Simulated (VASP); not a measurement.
# Hf31CoHO64 (a cell with a defect) in VASP: single point with PBE

Aim: the single point of Hf31CoHO64 (a cell with a defect) with PBE.

Program: VASP 6.6.1. These are calculated values, not measurements. Logs are shortened: lines on timing, memory, paths and dates and some standing lists are left out, and cuts for length are marked.

### 1 The cell of the first run

The cell holds a defect, 97 atoms: a = 10.323 Å, b = 10.425 Å, c = 10.705 Å, α = 90.00°, β = 99.66°, γ = 90.00°.

### 2 Single point, PBE

INCAR

```
SYSTEM = Hf31CoHO64
  PREC = Accurate
  ENCUT = 520
  EDIFF = 1E-6
  ISMEAR = -1
  SIGMA = 0.01
  LREAL = Auto
  LASPH = .True.
  NELM = 120
  ALGO = Normal
  ISIF = 2
  LWAVE = .False.
  LCHARG = .False.
  GGA = PE
  NBANDS = 406
  GGA_COMPAT = .False.
```

KPOINTS

```
Automatic mesh
0
Gamma
  1 1 1
  0 0 0
```

POSCAR

```
Hf31CoHO64
1.0
   10.3232443365      0.0000000000     -0.0100672117
    0.0000000000     10.4249879531      0.0000000000
   -1.7858212373      0.0000000000     10.5551946600
Hf O Co H
31 64 1 1
Direct
    0.1358316627      0.2283848929      0.3551568353
    0.3607294780      0.4760134409      0.3967462779
    0.3598542029      0.2711324832      0.1452712792
    0.1377685355      0.0220286223      0.1051697388
    0.1356210919      0.2299982682      0.8541934936
    0.3617348580      0.4792415030      0.8961692230
    0.3627646150      0.2727298947      0.6462046845
    0.1324901426      0.0247483034      0.6061872077
    0.1366793974      0.7275227691      0.3552489986
    0.3604082288      0.9771932141      0.3968949321
    0.3621704579      0.7713142991      0.1468152825
    0.1366989473      0.5211631624      0.1050779493
    0.1368529502      0.7293930810      0.8567121329
    0.3641604596      0.9781049493      0.8955817334
    0.3523856475      0.7732526580      0.6459248810
    0.1358139282      0.5208987554      0.6049914905
    0.6344146290      0.2267062740      0.3538076704
    0.8584912369      0.4794961150      0.3994734578
    0.8621102294      0.2731651796      0.1467387172
    0.6383158188      0.0224074184      0.1051511439
    0.6371990406      0.2323802600      0.8542573757
    0.8588240086      0.4833486697      0.8942633934
    0.8555353137      0.2782435826      0.6486917432
    0.6372773438      0.0227664822      0.6057363345
    0.6384561622      0.7269719207      0.3565931508
    0.8608805520      0.9780439121      0.3987865030
    0.8625704826      0.7727937205      0.1489914809
    0.6363304400      0.5202829544      0.1067408197
    0.6438375468      0.7282739064      0.8612820262
    0.8625992689      0.9807606939      0.8963992475
    0.8596866990      0.7663292161      0.6507428866
    0.2236606277      0.3716277948      0.4894145991
    0.2741320185      0.1204384156      0.2625527120
    0.2752307438      0.1280757225      0.0120415067
    0.2224182931      0.3774148299      0.2389973719
    0.0325708686      0.1644239862      0.1761169223
    0.4653312810      0.4133235997      0.0749239514
    0.4638756257      0.3345333706      0.3239744279
    0.0312218677      0.0862927774      0.4260896578
    0.2233997456      0.3718533277      0.9889945575
    0.2735715317      0.1220185688      0.7628849930
    0.2739627936      0.1280054508      0.5127813040
    0.2234594294      0.3802508506      0.7389609978
    0.0298707700      0.1665362165      0.6763930340
    0.4668206921      0.4122784724      0.5733903364
    0.4644020836      0.3353258766      0.8260124390
    0.0321264844      0.0891725464      0.9272253631
    0.2231455762      0.8711261198      0.4905822003
    0.2751963295      0.6206229875      0.2634918637
    0.2764340768      0.6287806097      0.0131785921
    0.2242724185      0.8780285573      0.2396721615
    0.0332053452      0.6645606111      0.1765490715
    0.4681627155      0.9118994564      0.0742993670
    0.4658225957      0.8339163157      0.3268795136
    0.0303897397      0.5868362254      0.4263103587
    0.2254356767      0.8722341209      0.9892375004
    0.2769239613      0.6232416856      0.7619381778
    0.2735359445      0.6284449851      0.5127072541
    0.2238911230      0.8798980641      0.7383692776
    0.0342000613      0.6641691458      0.6767101993
    0.4687023160      0.9064328105      0.5752388696
    0.4667978296      0.8330837571      0.8210427895
    0.0353225814      0.5867575639      0.9269935092
    0.7138047224      0.3723277447      0.4890647703
    0.7736405455      0.1210874032      0.2628687810
    0.7749332251      0.1298095838      0.0130285740
    0.7230398776      0.3785950833      0.2398639471
    0.5311930074      0.1626125817      0.1746227363
    0.9650994102      0.4155732883      0.0766096012
    0.9644093153      0.3362587513      0.3277091144
    0.5313901684      0.0838552868      0.4254112818
    0.7232141847      0.3726760039      0.9884896031
    0.7742233437      0.1253836191      0.7628550458
    0.7726168792      0.1307355578      0.5124649345
    0.7228519093      0.3909304486      0.7349096547
    0.5319819208      0.1629928154      0.6751151902
    0.9643498220      0.4136776966      0.5752845653
    0.9643169559      0.3393187092      0.8261772137
    0.5342860897      0.0863840143      0.9243775631
    0.7238027682      0.8675121325      0.4908207424
    0.7756802166      0.6224564157      0.2676643415
    0.7728165373      0.6284271634      0.0209192074
    0.7236974294      0.8784405905      0.2403239351
    0.5325983675      0.6623773887      0.1770209312
    0.9663807089      0.9146464327      0.0765294691
    0.9665428998      0.8369256674      0.3274916385
    0.5351369927      0.5804987391      0.4249987378
    0.7259454377      0.8715319163      0.9901148466
    0.7915507177      0.6411517401      0.7842779053
    0.7681850277      0.6203463594      0.5212272335
    0.7226439844      0.8815765947      0.7395369659
    0.5457454564      0.6579797934      0.6614898340
    0.9639673339      0.9141638342      0.5775163220
    0.9706157619      0.8421434635      0.8262490988
    0.5336937382      0.5857139747      0.9226326193
    0.6265208242      0.5029379724      0.5736129997
    0.5795060582      0.7225182824      0.6089071910
```

Potentials or basis: VASP PAW PBE potentials, release 64 (Hf_pv, O, Co, H).

Run with:

```
$ cat potpaw_PBE.64/Hf_pv/POTCAR potpaw_PBE.64/O/POTCAR potpaw_PBE.64/Co/POTCAR potpaw_PBE.64/H/POTCAR > POTCAR
$ mpirun -np 1 vasp_gam > vasp.out
```

OUTCAR:

```text
SYSTEM = Hf31CoHO64
   PREC = Accurate
   ENCUT = 520
   EDIFF = 1E-6
   ISMEAR = -1
   LREAL = Auto
   LASPH = .True.
   NELM = 120
   ISIF = 2
   GGA = PE

 ion  position               nearest neighbor table
   1  0.136  0.228  0.355-  39 2.05  70 2.08  36 2.14  32 2.16  33 2.18  35 2.27  42 2.27  19 3.33
                             8 3.43   4 3.44   2 3.45  10 3.48   3 3.51   7 3.60
   2  0.361  0.476  0.397-  38 2.05  87 2.08  45 2.13  32 2.15  49 2.16  35 2.27  58 2.29  96 3.07
                             7 3.41   3 3.44   1 3.45   9 3.48  16 3.51  12 3.59
   3  0.360  0.271  0.145-  37 2.06  68 2.08  38 2.14  34 2.15  35 2.17  40 2.26  33 2.28  17 3.33
                             2 3.44   6 3.44   4 3.44  12 3.46   1 3.51   5 3.58
   4  0.138  0.022  0.105-  36 2.06  85 2.07  47 2.15  51 2.17  34 2.17  33 2.25  56 2.27  30 3.33
                             1 3.44   3 3.44   5 3.45  11 3.47  14 3.53  10 3.58
   5  0.136  0.230  0.854-  47 2.05  78 2.08  44 2.13  40 2.16  41 2.17  43 2.27  34 2.29  23 3.36
                             8 3.41   4 3.45   6 3.47  14 3.51   7 3.52   3 3.58
   6  0.362  0.479  0.896-  46 2.05  95 2.07  37 2.14  57 2.16  40 2.18  43 2.26  50 2.27  28 3.34
                             7 3.44   3 3.44  13 3.47   5 3.47  12 3.51  16 3.59
   7  0.363  0.273  0.646-  45 2.04  76 2.07  46 2.13  42 2.17  43 2.19  32 2.27  41 2.29  21 3.32
                             2 3.41   6 3.44  16 3.47   8 3.49   5 3.52   1 3.60
   8  0.132  0.025  0.606-  44 2.03  93 2.07  39 2.13  59 2.17  42 2.19  41 2.27  48 2.32  26 3.31
                             5 3.41   1 3.43  15 3.45   7 3.49  10 3.55  14 3.61
   9  0.137  0.728  0.355-  55 2.05  86 2.07  52 2.13  48 2.17  49 2.17  58 2.26  51 2.28  27 3.32
[... 95 lines left out ...]
  82  0.773  0.628  0.021-  28 2.13  27 2.14  29 2.24  22 2.31
  83  0.724  0.878  0.240-  27 2.17  20 2.17  26 2.27  25 2.28
  84  0.533  0.662  0.177-  28 2.04  11 2.07  25 2.15
  85  0.966  0.915  0.077-  27 2.05   4 2.07  30 2.16
  86  0.967  0.837  0.327-  26 2.05   9 2.07  27 2.14
  87  0.535  0.580  0.425-  96 1.89  25 2.07   2 2.08
  88  0.726  0.872  0.990-  29 2.11  30 2.18  27 2.27  20 2.28
  89  0.792  0.641  0.784-  29 2.06  22 2.07  31 2.14
  90  0.768  0.620  0.521-  96 2.06  31 2.17  18 2.27  25 2.31
  91  0.723  0.882  0.740-  24 2.14  31 2.19  30 2.27  29 2.30
  92  0.546  0.658  0.661-  97 0.98  96 2.11  15 2.31  29 2.33
  93  0.964  0.914  0.578-   8 2.07  31 2.11  26 2.13
  94  0.971  0.842  0.826-  30 2.04  13 2.06  31 2.18
  95  0.534  0.586  0.923-  29 2.05   6 2.07  28 2.18
  96  0.627  0.503  0.574-  87 1.89  45 1.90  64 1.94  90 2.06  92 2.11  75 2.18   2 3.07  18 3.28
                            25 3.31  23 3.33
  97  0.580  0.723  0.609-  92 0.98

  LATTYP: Found a simple monoclinic cell.
 ALAT       =    10.3232492453
 B/A-ratio  =     1.0098552990
 C/A-ratio  =     1.0369990140
 COS(beta)  =    -0.1677795755

  Lattice vectors:

 A1 = (  10.3232443365,   0.0000000000,  -0.0100672117)
 A2 = (   0.0000000000,  10.4249879531,   0.0000000000)
 A3 = (  -1.7858212373,   0.0000000000,  10.5551946600)

Analysis of symmetry for initial positions (statically):
=====================================================================
 Subroutine PRICEL returns:
 Original cell was already a primitive cell.

 Routine SETGRP: Setting up the symmetry group for a
 simple monoclinic supercell.

 Subroutine GETGRP returns: Found  1 space group operations
 (whereof  1 operations were pure point group operations)
 out of a pool of  4 trial point group operations.

The static configuration has the point symmetry C_1 .

Analysis of symmetry for dynamics (positions and initial velocities):
=====================================================================
 Subroutine PRICEL returns:
 Original cell was already a primitive cell.
[... 251 lines left out ...]
   dimension x,y,z NGXF=   160 NGYF=  160 NGZF=  160
   ions per type =              31  64   1   1
   NGX,Y,Z   is equivalent  to a cutoff of  12.88, 12.76, 12.42 a.u.
   NGXF,Y,Z  is equivalent  to a cutoff of  25.77, 25.51, 24.85 a.u.
 SYSTEM =  Hf31CoHO64
   PREC   = accura    normal or accurate (medium, high low for compatibility)
   ISTART =      0    job   : 0-new  1-cont  2-samecut
   ICHARG =      2    charge: 1-file 2-atom 10-const
   ISPIN  =      1    spin polarized calculation?
   LNONCOLLINEAR =      F non collinear calculations
   LSORBIT =      F    spin-orbit coupling
   LASPH  =      T    aspherical Exc in radial PAW
   ENCUT  =  520.0 eV  38.22 Ry    6.18 a.u.  19.19 19.38 19.90*2*pi/ulx,y,z
   NELM   =    120;   NELMIN=  2; NELMDL= -5     # of ELM steps
   EDIFF  = 0.1E-05   stopping-criterion for ELM
   LREAL  =      T    real-space projection
   EDIFFG = 0.1E-04   stopping-criterion for IOM
   NSW    =      0    number of steps for IOM
   IBRION =     -1    ionic relax: 0-MD 1-quasi-New 2-CG
   NFREE  =      0    steps in history (QN), initial steepest desc. (CG)
   ISIF   =      2    stress and relaxation
   ISYM   =      2    0-nonsym 1-usesym 2-fastsym
   POTIM  = 0.5000    time-step for ionic-motion
   TEBEG  =    0.0;   TEEND  =   0.0 temperature during run
   PSTRESS=    0.0 pullay stress
   NELECT =     704.0000    total number of electrons
   NUPDOWN=      -1.0000    fix difference up-down
   EMIN   =  10.00;   EMAX   =-10.00  energy-range for DOS
   EFERMI =   0.00;   METHOD = LEGACY
   ISMEAR =    -1;   SIGMA  =   0.01  broadening in eV -4-tet -1-fermi 0-gaus
   EFERMI_NEDOS =   21; number of points for ismear=-14 and -15
   IALGO  =     38    algorithm
   IMIX   =      4    mixing-type and parameters
     AMIX     =   0.40;   BMIX     =  1.00
     AMIX_MAG =   1.60;   BMIX_MAG =  1.00
  volume/ion in A,a.u.               =      11.71        79.02
  Fermi-wavevector in a.u.,A,eV,Ry     =   1.395844  2.637763 26.509332  1.948381
  Thomas-Fermi vector in A             =   2.519256
   LORBIT       =      0    0 simple, 1 ext, 2 COOP (PROOUT), +10 PAW based schemes
   GGA     = PE    functional components
[... 5 lines left out ...]
 non-spin polarized calculation
  energy-cutoff  :      520.00
  volume of cell :     1135.76
 maximum number of plane-waves:     15281
 NGX is ok and might be reduce to    80

 number of electron     703.9999989 magnetization

 Free energy of the ion-electron system (eV)
  ---------------------------------------------------
  ext. energy  EPLUGINS =         0.00000000
  ---------------------------------------------------
  free energy    TOTEN  =      -968.17990128 eV

  energy without entropy =     -968.17990128  energy(sigma->0) =     -968.17990128

 E-fermi :   4.0889     XC(G=0): -11.2767

 val. band max:        3.7719066318   @ k =   0.0000   0.0000   0.0000
 cond. band min:       5.0221719501   @ k =   0.0000   0.0000   0.0000
 fundamental gap:      1.2502653182
 Fermi energy:         4.0889464709

 k-point     1 :       0.0000    0.0000    0.0000
  band No.  band energies     occupation
      1     -26.8065      2.00000
      2     -26.7661      2.00000
      3     -26.7622      2.00000
      4     -26.7286      2.00000
      5     -26.7203      2.00000
      6     -26.7052      2.00000
[... 356 lines left out ...]
    363       7.5994      0.00000
    364       7.6639      0.00000
 [bands above 364 left out]

------------------------ aborting loop because EDIFF is reached ----------------------------------------

  FORCE on cell =-STRESS in cart. coord.  units (eV):
  Direction    XX          YY          ZZ          XY          YZ          ZX
  --------------------------------------------------------------------------------------
  -------------------------------------------------------------------------------------
  Total      -24.1801317    -30.5465940    -20.7972810      2.5659678      2.5320343      0.4045710
  in kB      -34.1100920    -43.0910445    -29.3380192      3.6197238      3.5718550      0.5707146
  external PRESSURE =     -35.5130519 kB  Pullay stress =       0.0000000 kB

 VOLUME and BASIS-vectors are now :
 -----------------------------------------------------------------------------
  energy-cutoff  :      520.00
  volume of cell :     1135.76
      direct lattice vectors                 reciprocal lattice vectors
    10.323244337  0.000000000 -0.010067212     0.096884757  0.000000000  0.016391821
     0.000000000 10.424987953  0.000000000     0.000000000  0.095923372  0.000000000
    -1.785821237  0.000000000 10.555194660     0.000092406  0.000000000  0.094755715

 POSITION                                       TOTAL-FORCE (eV/Angst)
 -----------------------------------------------------------------------------------
      0.76798      2.38091      3.74738        -0.063644     -0.010529     -0.059862
      3.01538      4.96243      4.18410         0.049743     -0.030472      0.053441
      3.45543      2.82655      1.52974         0.055881      0.020752      0.053615
      1.23440      0.22965      1.10870        -0.059708      0.023068     -0.060804
     -0.12539      2.39773      9.01481        -0.062569     -0.017112     -0.063147
      2.13388      4.99609      9.45560         0.063974     -0.030921      0.065235
[... 89 lines left out ...]
      5.44336      5.24312      6.04829        -0.002513     -0.024830      0.042607
      4.89498      7.53224      6.42130         0.056459      0.088373     -0.064607
 -----------------------------------------------------------------------------------
    total drift:                                0.013235      0.012436      0.010270

  FREE ENERGIE OF THE ION-ELECTRON SYSTEM (eV)
  ---------------------------------------------------
  free  energy   TOTEN  =      -968.1799012835 eV

  energy  without entropy=     -968.1799012835  energy(sigma->0) =     -968.17990128
```

Wall time 69 min (1 thread of Intel Xeon 8259CL, shared host); peak memory 1.1 GiB.

What came out:

```yaml
Free_energy: -968.1799 eV
Pressure: -3.6 GPa
Largest_force: 0.190 eV/Å
Band_gap_on_the_k_mesh: 1.25 eV
```

Forces on the atoms (eV/Å):
```
Hf  -0.064 -0.011 -0.060
Hf   0.050 -0.030  0.053
Hf   0.056  0.021  0.054
Hf  -0.060  0.023 -0.061
Hf  -0.063 -0.017 -0.063
Hf   0.064 -0.031  0.065
Hf   0.055  0.009  0.065
Hf  -0.060  0.022 -0.055
Hf  -0.052 -0.023 -0.061
Hf   0.064 -0.035  0.053
Hf   0.060  0.009  0.064
Hf  -0.057  0.019 -0.059
Hf  -0.074 -0.009 -0.061
Hf   0.049 -0.010  0.058
Hf   0.007  0.042  0.046
Hf  -0.073  0.007 -0.063
Hf  -0.067 -0.019 -0.055
Hf   0.068 -0.015  0.077
Hf   0.066  0.023  0.064
Hf  -0.056  0.016 -0.055
Hf  -0.076 -0.030 -0.052
Hf   0.067  0.001  0.025
Hf   0.059  0.041  0.072
Hf  -0.057  0.017 -0.052
Hf  -0.058 -0.014 -0.069
Hf   0.069 -0.016  0.061
Hf   0.062  0.020  0.051
Hf  -0.057  0.012 -0.062
Hf   0.006 -0.017 -0.022
Hf   0.073 -0.026  0.061
Hf   0.053 -0.001  0.103
O    0.057  0.002 -0.010
O   -0.052 -0.011  0.011
O   -0.044  0.000  0.024
O    0.050 -0.004 -0.007
O    0.018  0.005  0.041
O   -0.017  0.008 -0.035
O   -0.008 -0.011 -0.036
O    0.017 -0.010  0.040
O    0.047 -0.001 -0.008
O   -0.046 -0.011  0.014
O   -0.046 -0.002 -0.003
O    0.041  0.012 -0.009
O    0.028 -0.004  0.042
O   -0.160 -0.062 -0.082
O   -0.012 -0.002 -0.038
O    0.014 -0.012  0.030
O    0.059 -0.006 -0.002
O   -0.045 -0.003  0.010
O   -0.043  0.008  0.013
O    0.047  0.009 -0.006
O    0.009  0.009  0.039
O   -0.022  0.015 -0.040
O   -0.023  0.004 -0.044
O    0.023 -0.003  0.041
O    0.046 -0.001 -0.010
O   -0.030  0.011 -0.008
O   -0.052  0.015  0.022
O    0.060 -0.002 -0.021
O    0.014  0.001  0.041
O   -0.037  0.019 -0.030
O   -0.026 -0.002 -0.036
O    0.016  0.003  0.044
O    0.098 -0.078 -0.066
O   -0.055 -0.008  0.005
O   -0.045 -0.007  0.012
O    0.041  0.008 -0.018
O    0.018  0.004  0.036
O   -0.011 -0.002 -0.019
O   -0.013 -0.009 -0.040
O    0.011  0.003  0.036
O    0.039 -0.009 -0.014
O   -0.049  0.009  0.010
O   -0.055 -0.008  0.001
O    0.105 -0.083  0.055
O    0.022  0.003  0.032
O   -0.021  0.014 -0.038
O   -0.020 -0.014 -0.042
O    0.008 -0.011  0.039
O    0.041 -0.015 -0.018
O   -0.055 -0.001  0.029
O   -0.057  0.010  0.010
O    0.054  0.001 -0.005
O    0.019  0.003  0.032
O   -0.007  0.012 -0.034
O   -0.017 -0.007 -0.039
O   -0.032  0.052 -0.096
O    0.037 -0.006 -0.015
O   -0.026  0.031  0.050
O    0.066  0.080 -0.069
O    0.047  0.019 -0.019
O   -0.116 -0.012  0.135
O   -0.009  0.018 -0.047
O   -0.021 -0.017 -0.022
O    0.013  0.004  0.030
Co  -0.003 -0.025  0.043
H    0.056  0.088 -0.065
```

Levels at points of the mesh, in eV from the valence-band top:
| k point | band 349 | band 350 | band 351 | band 352 | band 353 | band 354 | band 355 | band 356 |
| --- | --- | --- | --- | --- | --- | --- | --- | --- |
| (0.00, 0.00, 0.00) | -0.85 | -0.12 | -0.06 | 0.00 | 1.25 | 1.62 | 3.16 | 3.44 |

Caveat: the k points lie up to 0.62 Å⁻¹ apart; spin-orbit coupling is left out, which moves the levels of the heavy elements; the run has no spin polarisation.
